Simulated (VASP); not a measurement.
RbCl, 2 atoms in the cell. The structure is cubic, space group Fm-3m (No. 225). The conventional cell has a = 6.495 Å, b = 6.495 Å, c = 6.495 Å, α = 90.00°, β = 90.00°, γ = 90.00°. Rb (site symmetry m-3m) has 6 Cl at 3.25 Å within 4.3 Å. Cl (site symmetry m-3m) has 6 Rb at 3.25 Å within 4.3 Å.  This cell differs from its parent crystal: strained.

| Property | Result |
| --- | --- |
| Program | VASP 6.6.1 |
| Task | single point |
| Functional | PBEsol |
| Potentials or basis | VASP PAW PBE potentials, release 64 (Rb_sv, Cl) |
| Cutoff | 500 eV |
| k mesh | 6 × 6 × 6 |
| Occupations | gaussian, width 0.02 eV |
| Spin | no spin polarisation |
| Dipole correction | no |
| Further INCAR settings | ALGO = Normal; EDIFF = 1e-06; NBANDS = 15 |

Potentials or basis: VASP PAW PBE potentials, release 64 (Rb_sv, Cl).

Run with:

```sh
$ cat potpaw_PBE.64/Rb_sv/POTCAR potpaw_PBE.64/Cl/POTCAR > POTCAR
$ mpirun -np 1 vasp_std > vasp.out
```

Hardware: 1 thread of Intel Xeon 8259CL, with other jobs on the host.

Question: Estimate the wall time of this run.

Answer: Wall time 22 s on 1 thread of Intel Xeon 8259CL (shared host), peak memory 0.2 GiB. Counts: scf iterations 13, k points 16.
